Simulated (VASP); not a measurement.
# Si11GeO24 (a cell with a defect) in VASP: notebook

Runs on Si11GeO24 (a cell with a defect). Level: PBE. Tasks: single point.

Everything below comes from runs of VASP 6.6.1. Logs are shortened: lines on timing, memory, paths and dates and some standing lists are left out, and cuts for length are marked.

### 1 The cell of the first run

The cell holds a defect, 36 atoms: a = 7.454 Å, b = 7.454 Å, c = 10.042 Å, α = 70.32°, β = 70.32°, γ = 71.37°.

### 2 Single point, PBE

File INCAR:

```
SYSTEM = Si11GeO24
  PREC = Accurate
  ENCUT = 520
  EDIFF = 1E-6
  ISMEAR = -1
  SIGMA = 0.01
  LREAL = Auto
  LASPH = .TRUE.
  NELM = 120
  ALGO = Normal
  ISIF = 2
  LWAVE = .FALSE.
  LCHARG = .FALSE.
  GGA = PE
  NELECT = 203.0
  NBANDS = 125
  GGA_COMPAT = .FALSE.
```

File KPOINTS:

```
Automatic mesh
0
Gamma
  1 1 1
  0.25 0.25 0.25
```

File POSCAR:

```
Si11GeO24
1.0
   -2.5104095100      4.3481568300      5.5092742100
    5.0208190300      0.0000000000      5.5092742100
    5.0208190300      8.6963136500      0.0000000000
Si O Ge
11 24 1
Direct
    0.4053909865      0.9037396429      0.0478387413
    0.9027579263      0.4457723807      0.2700886115
   -0.0032506132      0.0043268002      0.2654022181
    0.5048857693      0.4948426015      0.0119698077
    0.0893221831      0.5737855400      0.4518591415
    0.5976460732      0.0595080209      0.2026673669
    0.3989966287      0.9384872780      0.5379254600
    0.9065515813      0.4324847395      0.7809264887
   -0.0029790272      0.0074247147      0.7562052689
    0.1124083232      0.5739860307      0.9335433079
    0.5835496935      0.0659416939      0.7177669048
    0.0559231975      0.4900088258      0.3331189490
    0.5673495356      0.9595539337      0.0928354802
    0.0518919284      0.8144293099      0.3963024752
    0.5635449075      0.2940598250      0.1319554072
    0.1868551105      0.0148501120      0.1237344145
    0.6819116935      0.5689927264      0.3204542722
    0.3051157095      0.4715027115      0.4740300342
    0.8220197035      0.9764997531      0.2160852258
    0.4267046362      0.6679510978      0.0968114220
    0.9298283896      0.2049662905      0.3181306579
    0.4396774459      0.0203543988      0.3600554261
    0.9639272673      0.5123099605      0.0916287688
    0.0767880594      0.4813859359      0.8218060069
    0.5532840319      1.0011029299      0.5879006161
    0.0716345855      0.8123027282      0.8776238743
    0.5218996367      0.2977923567      0.7017887837
    0.1732241147      0.0463460331      0.6086072844
    0.6946371762      0.5313414168      0.8750011753
    0.3348384017      0.4845965385      0.9500189621
    0.8150489179      0.9749533683      0.7193278191
    0.4181419035      0.7058284888      0.5909643107
    0.9302374790      0.1954646878      0.8254191910
    0.4422720873     -0.0336277547      0.8719017072
    0.9212555432      0.5250909126      0.6071970140
    0.5195912624      0.4880531112      0.5179463258
```

Potentials or basis: VASP PAW PBE potentials, release 64 (Si, O, Ge_d).

Launch:

```sh
> cat potpaw_PBE.64/Si/POTCAR potpaw_PBE.64/O/POTCAR potpaw_PBE.64/Ge_d/POTCAR > POTCAR
> mpirun -np 1 vasp_std > vasp.out
```

OUTCAR:

```text
SYSTEM = Si11GeO24
   PREC = Accurate
   ENCUT = 520
   EDIFF = 1E-6
   ISMEAR = -1
   LREAL = Auto
   LASPH = .TRUE.
   NELM = 120
   ISIF = 2
   GGA = PE
   NELECT = 203.0

 ion  position               nearest neighbor table
   1  0.405  0.904  0.048-  34 1.62  16 1.63  20 1.63  13 1.63   4 3.01  11 3.09   6 3.10   3 3.13

   2  0.903  0.446  0.270-  17 1.61  23 1.63  12 1.64  21 1.66   5 3.15
   3  0.997  0.004  0.265-  14 1.62  21 1.63  19 1.63  16 1.64   5 3.11   6 3.12   1 3.13
   4  0.505  0.495  0.012-  15 1.61  30 1.62  29 1.63  20 1.63   1 3.01  10 3.11   8 3.12
   5  0.089  0.574  0.452-  18 1.60  12 1.64  14 1.65  35 1.65   8 3.07   3 3.11   2 3.15
   6  0.598  0.060  0.203-  22 1.62  15 1.62  19 1.62  13 1.63   1 3.10   3 3.12   7 3.13
   7  0.399  0.938  0.538-  32 1.61  22 1.64  25 1.64  28 1.64   9 3.07  11 3.12   6 3.13
   8  0.907  0.432  0.781-  35 1.62  29 1.63  24 1.63  33 1.64   5 3.07  10 3.09   9 3.10   4 3.12

   9  0.997  0.007  0.756-  31 1.63  28 1.63  26 1.63  33 1.63   7 3.07   8 3.10  11 3.11  10 3.12

  10  0.112  0.574  0.934-  23 1.61  30 1.62  24 1.63  26 1.63   8 3.09   4 3.11   9 3.12
  11  0.584  0.066  0.718-  27 1.61  25 1.64  34 1.64  31 1.64   1 3.09   9 3.11   7 3.12
  12  0.056  0.490  0.333-   5 1.64   2 1.64
  13  0.567  0.960  0.093-   1 1.63   6 1.63
  14  0.052  0.814  0.396-   3 1.62   5 1.65
  15  0.564  0.294  0.132-   4 1.61   6 1.62
  16  0.187  0.015  0.124-   1 1.63   3 1.64
  17  0.682  0.569  0.320-   2 1.61  36 1.95
[... 16 lines left out ...]
  34  0.442  0.966  0.872-   1 1.62  11 1.64
  35  0.921  0.525  0.607-   8 1.62   5 1.65
  36  0.520  0.488  0.518-  32 1.84  18 1.84  27 1.91  17 1.95

  LATTYP: Found a base centered monoclinic cell.
 ALAT       =    12.1085520629
 B/A-ratio  =     0.7181959996
 C/A-ratio  =     0.8293013073
 COS(beta)  =    -0.4146506542

  Lattice vectors:

 A1 = (   2.5104095100,  -4.3481568300,  -5.5092742100)
 A2 = (  -5.0208190300,   0.0000000000,  -5.5092742100)
 A3 = (   5.0208190300,   8.6963136500,   0.0000000000)

Analysis of symmetry for initial positions (statically):
=====================================================================
 Subroutine PRICEL returns:
 Original cell was already a primitive cell.

 Routine SETGRP: Setting up the symmetry group for a
 base centered monoclinic supercell.

 Subroutine GETGRP returns: Found  1 space group operations
 (whereof  1 operations were pure point group operations)
 out of a pool of  4 trial point group operations.

The static configuration has the point symmetry C_1 .

Analysis of symmetry for dynamics (positions and initial velocities):
=====================================================================
 Subroutine PRICEL returns:
 Original cell was already a primitive cell.

 Routine SETGRP: Setting up the symmetry group for a
 base centered monoclinic supercell.

 Subroutine GETGRP returns: Found  1 space group operations
 (whereof  1 operations were pure point group operations)
 out of a pool of  4 trial point group operations.

The dynamic configuration has the point symmetry C_1 .

 Subroutine INISYM returns: Found  1 space group operations
 (whereof  1 operations are pure point group operations),
 and found     1 'primitive' translations

----------------------------------------------------------------------------------------

                                     Primitive cell

  volume of cell :     481.0987

  direct lattice vectors                    reciprocal lattice vectors
    -2.510409510  4.348156830  5.509274210    -0.099585346  0.057495626  0.090756056
     5.020819030  0.000000000  5.509274210     0.099585346 -0.057495626  0.090756056
     5.020819030  8.696313650  0.000000000     0.049792673  0.086243439 -0.045378028

  length of vectors
     7.453906764  7.453906764 10.041638055     0.146491126  0.146491126  0.109436770

  position of ions in fractional coordinates (direct lattice)
     0.405390987  0.903739643  0.047838741
     0.902757926  0.445772381  0.270088612
[... 52 lines left out ...]
   NFREE  =      0    steps in history (QN), initial steepest desc. (CG)
   ISIF   =      2    stress and relaxation
   ISYM   =      2    0-nonsym 1-usesym 2-fastsym
   POTIM  = 0.5000    time-step for ionic-motion
   TEBEG  =    0.0;   TEEND  =   0.0 temperature during run
   PSTRESS=    0.0 pullay stress
   NELECT =     203.0000    total number of electrons
   NUPDOWN=      -1.0000    fix difference up-down
   EMIN   =  10.00;   EMAX   =-10.00  energy-range for DOS
   EFERMI =   0.00;   METHOD = LEGACY
   ISMEAR =    -1;   SIGMA  =   0.01  broadening in eV -4-tet -1-fermi 0-gaus
   EFERMI_NEDOS =   21; number of points for ismear=-14 and -15
   IALGO  =     38    algorithm
   IMIX   =      4    mixing-type and parameters
     AMIX     =   0.40;   BMIX     =  1.00
     AMIX_MAG =   1.60;   BMIX_MAG =  1.00
  volume/ion in A,a.u.               =      13.36        90.18
  Fermi-wavevector in a.u.,A,eV,Ry     =   1.227898  2.320390 20.513944  1.507732
  Thomas-Fermi vector in A             =   2.362844
   LORBIT       =      0    0 simple, 1 ext, 2 COOP (PROOUT), +10 PAW based schemes
   GGA     = PE    functional components
[... 5 lines left out ...]
 non-spin polarized calculation
  energy-cutoff  :      520.00
  volume of cell :      481.10
 maximum number of plane-waves:     12934
 NGX is ok and might be reduce to    56

 number of electron     202.9999989 magnetization

 Free energy of the ion-electron system (eV)
  ---------------------------------------------------
  ext. energy  EPLUGINS =         0.00000000
  ---------------------------------------------------
  free energy    TOTEN  =      -274.15738989 eV

  energy without entropy =     -274.14352695  energy(sigma->0) =     -274.15045842

 E-fermi :   4.9132     XC(G=0):  -9.0509

 val. band max:        1.0590317000   @ k =   0.2500   0.2500   0.2500
 cond. band min:       4.9131928699   @ k =   0.2500   0.2500   0.2500
 fundamental gap:      3.8541611700
 Fermi energy:         4.9131928699

 k-point     1 :       0.2500    0.2500    0.2500
  band No.  band energies     occupation
      1     -21.2330      2.00000
      2     -21.2202      2.00000
      3     -21.0840      2.00000
      4     -21.0580      2.00000
      5     -21.0449      2.00000
      6     -18.5812      2.00000
[... 105 lines left out ...]
    112       9.6673      0.00000
    113       9.7548      0.00000
 [bands above 113 left out]

------------------------ aborting loop because EDIFF is reached ----------------------------------------

  FORCE on cell =-STRESS in cart. coord.  units (eV):
  Direction    XX          YY          ZZ          XY          YZ          ZX
  --------------------------------------------------------------------------------------
  -------------------------------------------------------------------------------------
  Total        9.2531621     11.0825321     12.3646340     -0.8301271     -2.8435535     -1.6188035
  in kB       30.8153145     36.9075683     41.1772841     -2.7645281     -9.4697352     -5.3910154
  external PRESSURE =      36.3000556 kB  Pullay stress =       0.0000000 kB

 VOLUME and BASIS-vectors are now :
 -----------------------------------------------------------------------------
  energy-cutoff  :      520.00
  volume of cell :      481.10
      direct lattice vectors                 reciprocal lattice vectors
    -2.510409510  4.348156830  5.509274210    -0.099585346  0.057495626  0.090756056
     5.020819030  0.000000000  5.509274210     0.099585346 -0.057495626  0.090756056
     5.020819030  8.696313650  0.000000000     0.049792673  0.086243439 -0.045378028

 POSITION                                       TOTAL-FORCE (eV/Angst)
 -----------------------------------------------------------------------------------
      3.76001      2.17872      7.21236         0.011863     -0.003136     -0.000244
      1.32792      6.27411      7.42942        -0.070692      0.013299      0.018104
     -1.14799      6.64204      5.51520         0.004606      0.002828     -0.000541
      1.27714      2.29942      5.50778        -0.001679      0.014643     -0.004160
      4.92534      4.31790      3.65324         0.014062     -0.022918     -0.013149
     -0.18400      4.36112      3.62044        -0.012201     -0.002354      0.003903
[... 28 lines left out ...]
      3.37228      9.28614      7.96832        -0.007777     -0.000408      0.005165
      3.74655      6.76349      5.55139         0.018271     -0.017647     -0.013954
 -----------------------------------------------------------------------------------
    total drift:                                0.004733      0.019661     -0.008877

  FREE ENERGIE OF THE ION-ELECTRON SYSTEM (eV)
  ---------------------------------------------------
  free  energy   TOTEN  =      -274.1573898936 eV

  energy  without entropy=     -274.1435269500  energy(sigma->0) =     -274.15045842
```

Run time: 2.8 min. Hardware: 1 thread of Intel Xeon 8259CL, shared host; peak memory 0.53 GiB.

Results:

```yaml
Free_energy: -274.1574 eV
Largest_force: 0.082 eV/Å
```

Forces in eV/Å, atoms in the order of the input:
```
Si   0.012 -0.003  0.000
Si  -0.071  0.013  0.018
Si   0.005  0.003 -0.001
Si  -0.002  0.015 -0.004
Si   0.014 -0.023 -0.013
Si  -0.012 -0.002  0.004
Si   0.030 -0.037  0.040
Si   0.012 -0.007  0.000
Si   0.004  0.016  0.004
Si  -0.016  0.000  0.005
Si  -0.065  0.003 -0.043
O    0.009 -0.010 -0.001
O    0.006 -0.007 -0.010
O   -0.012 -0.002 -0.013
O   -0.013 -0.004 -0.005
O   -0.007  0.012 -0.006
O    0.077 -0.022 -0.020
O   -0.022  0.057  0.042
O    0.007  0.004  0.006
O    0.004 -0.009  0.000
O    0.005 -0.013  0.017
O   -0.002  0.012  0.001
O    0.002  0.017 -0.005
O    0.012 -0.002 -0.003
O    0.010  0.002 -0.005
O   -0.008 -0.010 -0.008
O    0.053 -0.011  0.046
O   -0.001  0.006 -0.004
O    0.000  0.013 -0.006
O    0.017  0.005  0.003
O    0.012 -0.002 -0.005
O   -0.061  0.015 -0.044
O   -0.004 -0.010  0.003
O   -0.006 -0.002  0.016
O   -0.008  0.000  0.005
Ge   0.018 -0.018 -0.014
```

Levels at points of the mesh, in eV from the Fermi level:
| k point | band 99 | band 100 | band 101 | band 102 | band 103 | band 104 |
| --- | --- | --- | --- | --- | --- | --- |
| (0.25, 0.25, 0.25) | -4.14 | -4.05 | -3.85 | 0.00 | 2.20 | 3.48 |

Caveat: the k points lie up to 0.92 Å⁻¹ apart, too coarse for converged energies and pressures of a metal; the cell carries a net charge on a neutralising background, which shifts energy and pressure; the cell is charged against a uniform background, so pressure and absolute levels hang on convention; an odd number of electrons without spin polarisation forces a metal; a magnetic or distorted state may lie lower.

(Part 1 of 2 ends here.)
